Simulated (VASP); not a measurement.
# Ag (I4/mmm) in VASP: a series of runs

Ag is run at these levels: PBE; tasks: single point.

All numbers are computed with VASP 6.6.1; they aren't measurements. Logs are shortened: lines on timing, memory, paths and dates and some standing lists are left out, and cuts for length are marked.

## (1) The cell of the first run

The structure is tetragonal, space group I4/mmm (No. 139). The conventional cell has a = 3.034 Å, b = 3.034 Å, c = 4.188 Å, α = 90.00°, β = 90.00°, γ = 90.00°. Within 3.9 Å of Ag (site symmetry 4/mmm) lie 12 Ag at 3.00 to 3.03 Å.

## (2) Single point, PBE (strain +0.050 along x and y, +0.025 along z)

Input file INCAR:

```
PREC = Accurate
ENCUT = 520
EDIFF = 1E-7
ISMEAR = 0
SIGMA = 0.15
LREAL = F
LASPH = T
NELM = 80
ALGO = Fast
ISIF = 2
LWAVE = F
LCHARG = F
GGA = PE
NBANDS = 12
```

Input file KPOINTS:

```
regular mesh
0
Gamma
  20 20 20
```

Input file POSCAR:

```
Ag
1.0
    0.0000000000      2.1452550000      2.0941775000
    2.1452550000      0.0000000000      2.0941775000
    2.1452550000      2.1452550000      0.0000000000
Ag
1
Direct
    0.0000000000      0.0000000000      0.0000000000
```

Potentials or basis: VASP PAW PBE potentials, release 64 (Ag).

Launch:

```console
> cat potpaw_PBE.64/Ag/POTCAR > POTCAR
> mpirun -np 1 vasp_std > vasp.out
```

OUTCAR:

```text
PREC = Accurate
   ENCUT = 520
   EDIFF = 1E-7
   ISMEAR = 0
   LREAL = F
   LASPH = T
   NELM = 80
   ISIF = 2
   GGA = PE

 ion  position               nearest neighbor table
   1  0.000  0.000  0.000-

  LATTYP: Found a body centered tetragonal cell.
 ALAT       =     3.0338487157
 C/A-ratio  =     1.3805418109

  Lattice vectors:

 A1 = (   0.0000000000,  -2.1452550000,  -2.0941775000)
 A2 = (   0.0000000000,   2.1452550000,  -2.0941775000)
 A3 = (   2.1452550000,   0.0000000000,   2.0941775000)

Analysis of symmetry for initial positions (statically):
=====================================================================
 Subroutine PRICEL returns:
 Original cell was already a primitive cell.

 Routine SETGRP: Setting up the symmetry group for a
 body centered tetragonal supercell.

 Subroutine GETGRP returns: Found 16 space group operations
 (whereof 16 operations were pure point group operations)
 out of a pool of 16 trial point group operations.

The static configuration has the point symmetry D_4h.

Analysis of symmetry for dynamics (positions and initial velocities):
=====================================================================
 Subroutine PRICEL returns:
 Original cell was already a primitive cell.

 Routine SETGRP: Setting up the symmetry group for a
 body centered tetragonal supercell.

 Subroutine GETGRP returns: Found 16 space group operations
 (whereof 16 operations were pure point group operations)
 out of a pool of 16 trial point group operations.

The dynamic configuration has the point symmetry D_4h.

 Subroutine INISYM returns: Found 16 space group operations
 (whereof 16 operations are pure point group operations),
 and found     1 'primitive' translations

----------------------------------------------------------------------------------------

                                     Primitive cell

  volume of cell :      19.2753

  direct lattice vectors                    reciprocal lattice vectors
     0.000000000  2.145255000  2.094177500    -0.233072525  0.233072525  0.238757221
     2.145255000  0.000000000  2.094177500     0.233072525 -0.233072525  0.238757221
     2.145255000  2.145255000  0.000000000     0.233072525  0.233072525 -0.238757221

  length of vectors
     2.997949035  2.997949035  3.033848716     0.407001983  0.407001983  0.407001983

  position of ions in fractional coordinates (direct lattice)
     0.000000000  0.000000000  0.000000000

  ion indices of the primitive-cell ions
   primitive index   ion index
                 1           1

----------------------------------------------------------------------------------------

 KPOINTS: regular mesh

Automatic generation of k-mesh.
 Grid dimensions read from file:
 generate k-points for:   20   20   20

 Generating k-lattice:

  Cartesian coordinates                     Fractional coordinates (reciprocal lattice)
    -0.011653626  0.011653626  0.011937861     0.050000000  0.000000000  0.000000000
     0.011653626 -0.011653626  0.011937861     0.000000000  0.050000000  0.000000000
     0.011653626  0.011653626 -0.011937861     0.000000000  0.000000000  0.050000000

  Length of vectors
     0.020350099  0.020350099  0.020350099

  Shift w.r.t. Gamma in fractional coordinates (k-lattice)
     0.000000000  0.000000000  0.000000000

 Subroutine IBZKPT returns following result:
 ===========================================

 Found    641 irreducible k-points:

 Following reciprocal coordinates:
            Coordinates               Weight
  0.000000  0.000000  0.000000      1.000000
  0.050000  0.000000  0.000000      8.000000
  0.100000  0.000000  0.000000      8.000000
  0.150000  0.000000  0.000000      8.000000
  0.200000  0.000000  0.000000      8.000000
  0.250000  0.000000  0.000000      8.000000
[... 16 lines left out ...]
 -0.400000  0.050000  0.000000      8.000000
 -0.350000  0.050000  0.000000      8.000000
 [... further k-points ...]
   k-points           NKPTS =    641   k-points in BZ     NKDIM =    641   number of bands    NBANDS=     12
   number of dos      NEDOS =    301   number of ions     NIONS =      1
   total plane-waves  NPLWV =  13824
   dimension x,y,z NGX =    24 NGY =   24 NGZ =   24
   dimension x,y,z NGXF=    48 NGYF=   48 NGZF=   48
   ions per type =               1
   NGX,Y,Z   is equivalent  to a cutoff of  13.31, 13.31, 13.15 a.u.
   NGXF,Y,Z  is equivalent  to a cutoff of  26.62, 26.62, 26.30 a.u.
 SYSTEM =  unknown system
   PREC   = accura    normal or accurate (medium, high low for compatibility)
   ISTART =      0    job   : 0-new  1-cont  2-samecut
   ICHARG =      2    charge: 1-file 2-atom 10-const
   ISPIN  =      1    spin polarized calculation?
   LNONCOLLINEAR =      F non collinear calculations
   LSORBIT =      F    spin-orbit coupling
   LASPH  =      T    aspherical Exc in radial PAW
   ENCUT  =  520.0 eV  38.22 Ry    6.18 a.u.   5.57  5.57  5.64*2*pi/ulx,y,z
   NELM   =     80;   NELMIN=  2; NELMDL= -5     # of ELM steps
   EDIFF  = 0.1E-06   stopping-criterion for ELM
   LREAL  =      F    real-space projection
   EDIFFG = 0.1E-05   stopping-criterion for IOM
   NSW    =      0    number of steps for IOM
   IBRION =     -1    ionic relax: 0-MD 1-quasi-New 2-CG
   NFREE  =      0    steps in history (QN), initial steepest desc. (CG)
   ISIF   =      2    stress and relaxation
   ISYM   =      2    0-nonsym 1-usesym 2-fastsym
   POTIM  = 0.5000    time-step for ionic-motion
   TEBEG  =    0.0;   TEEND  =   0.0 temperature during run
   PSTRESS=    0.0 pullay stress
   NELECT =      11.0000    total number of electrons
   NUPDOWN=      -1.0000    fix difference up-down
   EMIN   =  10.00;   EMAX   =-10.00  energy-range for DOS
   EFERMI =   0.00;   METHOD = LEGACY
   ISMEAR =     0;   SIGMA  =   0.15  broadening in eV -4-tet -1-fermi 0-gaus
   EFERMI_NEDOS =   21; number of points for ismear=-14 and -15
   IALGO  =     68    algorithm
   IMIX   =      4    mixing-type and parameters
     AMIX     =   0.40;   BMIX     =  1.00
     AMIX_MAG =   1.60;   BMIX_MAG =  1.00
  volume/ion in A,a.u.               =      19.28       130.08
  Fermi-wavevector in a.u.,A,eV,Ry     =   1.357913  2.566084 25.088160  1.843928
  Thomas-Fermi vector in A             =   2.484791
   LORBIT       =      0    0 simple, 1 ext, 2 COOP (PROOUT), +10 PAW based schemes
   GGA     = PE    functional components
   LHFCALC =     F    Hartree Fock is set to
   AEXX    =    0.0000 exact exchange contribution
   IVDW    =     0    specifies the selected vdW correction
   LEPSILON=     F    determine dielectric tensor
   LRPA    =     F    only Hartree local field effects (RPA)
 non-spin polarized calculation
 RMM-DIIS sequential band-by-band and
 Gauss-broadening in eV      SIGMA  =   0.15
  energy-cutoff  :      520.00
  volume of cell :       19.28
 maximum number of plane-waves:       537
   NGX = 11   NGY = 11   NGZ = 11

 number of electron      11.0000000 magnetization

 Free energy of the ion-electron system (eV)
  ---------------------------------------------------
  ext. energy  EPLUGINS =         0.00000000
  ---------------------------------------------------
  free energy    TOTEN  =        -2.69289685 eV

  energy without entropy =       -2.69031839  energy(sigma->0) =       -2.69160762

 E-fermi :   6.8616     XC(G=0): -11.4929

 val. band max:        6.8565750473   @ k =   0.5000   0.0000   0.0500
 cond. band min:       6.8722926280   @ k =   0.5000   0.0500   0.0000
 fundamental gap:      0.0157175806
 Fermi energy:         6.8615957326

 k-point     1 :       0.0000    0.0000    0.0000
  band No.  band energies     occupation
      1      -0.0724      2.00000
      2       2.3977      2.00000
      3       2.3977      2.00000
      4       2.5189      2.00000
      5       3.2029      2.00000
      6       3.3271      2.00000
      7      22.5556      0.00000
      8      25.3366      0.00000
      9      25.3366      0.00000
     10      25.5372      0.00000
     11      29.9410      0.00000
     12      30.2514      0.00000

 k-point     2 :       0.0500    0.0000    0.0000
  band No.  band energies     occupation
      1      -0.0013      2.00000
      2       2.3938      2.00000
      3       2.4158      2.00000
      4       2.5263      2.00000
      5       3.1977      2.00000
      6       3.3193      2.00000
      7      22.5387      0.00000
      8      24.6950      0.00000
      9      25.3366      0.00000
     10      25.4759      0.00000
     11      29.8253      0.00000
     12      30.3357      0.00000

 k-point     3 :       0.1000    0.0000    0.0000
  band No.  band energies     occupation
      1       0.2063      2.00000
      2       2.3749      2.00000
      3       2.4637      2.00000
      4       2.5595      2.00000
      5       3.1883      2.00000
      6       3.3010      2.00000
      7      22.1765      0.00000
      8      23.5833      0.00000
      9      25.3252      0.00000
     10      25.4579      0.00000
     11      29.1498      0.00000
     12      30.2104      0.00000
[... 286 lines left out ...]
 k-point    23 :      -0.4000    0.0500    0.0000
  band No.  band energies     occupation
      1       1.2263      2.00000
      2       2.4205      2.00000
      3       2.4948      2.00000
      4       3.7212      2.00000
      5       3.7904      2.00000
      6       5.7089      2.00000
      7      11.4289      0.00000
      8      21.8590      0.00000
      9      23.0385      0.00000
     10      23.6292      0.00000
     11      27.8447      0.00000
     12      28.5009      0.00000

 k-point    24 :      -0.3500    0.0500    0.0000
  band No.  band energies     occupation
      1       1.2718      2.00000
      2       2.4621      2.00000
      3       2.5403      2.00000
      4       3.5772      2.00000
      5       3.6401      2.00000
      6       4.7282      2.00000
      7      13.0063      0.00000
      8      22.0618      0.00000
      9      23.2009      0.00000
     10      24.2920      0.00000
     11      27.7433      0.00000
     12      28.3475      0.00000

 [... further k-points ...]

------------------------ aborting loop because EDIFF is reached ----------------------------------------

  FORCE on cell =-STRESS in cart. coord.  units (eV):
  Direction    XX          YY          ZZ          XY          YZ          ZX
  --------------------------------------------------------------------------------------
  -------------------------------------------------------------------------------------
  Total       -0.7094447     -0.7094447     -0.6389051      0.0000000      0.0000000      0.0000000
  in kB      -58.9695508    -58.9695508    -53.1062490      0.0000000      0.0000000      0.0000000
  external PRESSURE =     -57.0151168 kB  Pullay stress =       0.0000000 kB

 VOLUME and BASIS-vectors are now :
 -----------------------------------------------------------------------------
  energy-cutoff  :      520.00
  volume of cell :       19.28
      direct lattice vectors                 reciprocal lattice vectors
     0.000000000  2.145255000  2.094177500    -0.233072525  0.233072525  0.238757221
     2.145255000  0.000000000  2.094177500     0.233072525 -0.233072525  0.238757221
     2.145255000  2.145255000  0.000000000     0.233072525  0.233072525 -0.238757221

 POSITION                                       TOTAL-FORCE (eV/Angst)
 -----------------------------------------------------------------------------------
      0.00000      0.00000      0.00000         0.000000      0.000000      0.000000
 -----------------------------------------------------------------------------------
    total drift:                               -0.000000      0.000000      0.000000

  FREE ENERGIE OF THE ION-ELECTRON SYSTEM (eV)
  ---------------------------------------------------
  free  energy   TOTEN  =        -2.6928968537 eV

  energy  without entropy=       -2.6903183937  energy(sigma->0) =       -2.69160762
```

Wall time 2.4 min (1 thread of Intel Xeon Platinum 8375C at 2.90GHz (Ice Lake), shared host); peak memory 0.26 GiB.

What came out:

- Free energy: -2.6929 eV
- Pressure: -5.7 GPa
- Band gap on the k mesh: zero (an odd number of electrons rules out a gap without spin polarisation)

Caveat: the cell differs from its parent crystal (strain +0.050 along x and y, +0.025 along z); the cell stands under tension.

## (3) Single point, PBE (strain -0.050 along x and y, -0.025 along z)

Input file INCAR:

```
ALGO = Normal
EDIFF = 1E-7
ENCUT = 520
GGA = PE
ISIF = 2
ISMEAR = 0
LASPH = True
LCHARG = True
LELF = True
LREAL = False
LVHAR = True
LWAVE = False
NBANDS = 12
NELM = 80
PREC = Accurate
SIGMA = 0.15
```

Input file KPOINTS:

```
k-points
0
Gamma
  20 20 20
```

Input file POSCAR:

```
Ag
1.0
    0.0000000000      1.9409450000      1.9920225000
    1.9409450000      0.0000000000      1.9920225000
    1.9409450000      1.9409450000      0.0000000000
Ag
1
Direct
    0.0000000000      0.0000000000      0.0000000000
```

Potentials or basis: VASP PAW PBE potentials, release 64 (Ag).

Launch:

```console
> cat potpaw_PBE.64/Ag/POTCAR > POTCAR
> mpirun -np 1 vasp_std > vasp.out
```

OUTCAR:

```text
EDIFF = 1E-7
   ENCUT = 520
   GGA = PE
   ISIF = 2
   ISMEAR = 0
   LASPH = True
   LREAL = False
   NELM = 80
   PREC = Accurate

 ion  position               nearest neighbor table
   1  0.000  0.000  0.000-

  LATTYP: Found a body centered tetragonal cell.
 ALAT       =     2.7449107428
 C/A-ratio  =     1.4514297088

  Lattice vectors:

 A1 = (  -1.9409450000,   0.0000000000,   1.9920225000)
 A2 = (   1.9409450000,   0.0000000000,   1.9920225000)
 A3 = (   0.0000000000,   1.9409450000,  -1.9920225000)

Analysis of symmetry for initial positions (statically):
=====================================================================
 Subroutine PRICEL returns:
 Original cell was already a primitive cell.

 Routine SETGRP: Setting up the symmetry group for a
 body centered tetragonal supercell.

 Subroutine GETGRP returns: Found 16 space group operations
 (whereof 16 operations were pure point group operations)
 out of a pool of 16 trial point group operations.

The static configuration has the point symmetry D_4h.

Analysis of symmetry for dynamics (positions and initial velocities):
=====================================================================
[... 171 lines left out ...]
      6       6.4178      2.00000
      7      26.5863      0.00000
      8      30.5837      0.00000
      9      31.0841      0.00000
     10      31.0841      0.00000
     11      36.0760      0.00000
     12      38.0651      0.00000
[... 331 lines left out ...]
 k-point    24 :      -0.3500    0.0500    0.0000
  band No.  band energies     occupation
      1       3.2330      2.00000
      2       4.9883      2.00000
      3       5.2201      2.00000
      4       6.6023      2.00000
      5       6.8435      2.00000
      6       7.8557      2.00000
      7      17.9490      0.00000
      8      26.1974      0.00000
      9      29.2298      0.00000
     10      31.3418      0.00000
     11      34.7128      0.00000
     12      35.1169      0.00000

 [... further k-points ...]

------------------------ aborting loop because EDIFF is reached ----------------------------------------

  FORCE on cell =-STRESS in cart. coord.  units (eV):
  Direction    XX          YY          ZZ          XY          YZ          ZX
  --------------------------------------------------------------------------------------
  -------------------------------------------------------------------------------------
  Total        2.4541165      2.4541165      2.2890843      0.0000000      0.0000000      0.0000000
  in kB      261.9721092    261.9721092    244.3552517      0.0000000      0.0000000      0.0000000
  external PRESSURE =     256.0998234 kB  Pullay stress =       0.0000000 kB

 VOLUME and BASIS-vectors are now :
 -----------------------------------------------------------------------------
  energy-cutoff  :      520.00
  volume of cell :       15.01
      direct lattice vectors                 reciprocal lattice vectors
     0.000000000  1.940945000  1.992022500    -0.257606475  0.257606475  0.251001181
     1.940945000  0.000000000  1.992022500     0.257606475 -0.257606475  0.251001181
     1.940945000  1.940945000  0.000000000     0.257606475  0.257606475 -0.251001181

 POSITION                                       TOTAL-FORCE (eV/Angst)
 -----------------------------------------------------------------------------------
      0.00000      0.00000      0.00000         0.000000      0.000000      0.000000
 -----------------------------------------------------------------------------------
    total drift:                               -0.000000      0.000000     -0.000000

  FREE ENERGIE OF THE ION-ELECTRON SYSTEM (eV)
  ---------------------------------------------------
  free  energy   TOTEN  =        -2.5329629864 eV

  energy  without entropy=       -2.5304126990  energy(sigma->0) =       -2.53168784
```

stdout:

```text
POSCAR found type information on POSCAR Ag
 POSCAR found :  1 types and       1 ions
 scaLAPACK will be used
 LDA part: xc-table for (Slater+PW92), standard interpolation
 POSCAR, INCAR and KPOINTS ok, starting setup
 FFT: planning ... GRIDC
 FFT: planning ... GRID_SOFT
 FFT: planning ... GRID
 WAVECAR not read
 entering main loop
```

Run time: 91 s. Hardware: 1 thread of Intel Xeon Platinum 8375C at 2.90GHz (Ice Lake), shared host; peak memory 0.22 GiB.

Results:

```
Free energy            : -2.5330 eV
Pressure               : 25.6 GPa
Band gap on the k mesh : zero (an odd number of electrons rules out a gap without spin polarisation)
```

Caveat: the cell differs from its parent crystal (strain -0.050 along x and y, -0.025 along z); the cell stands under pressure.
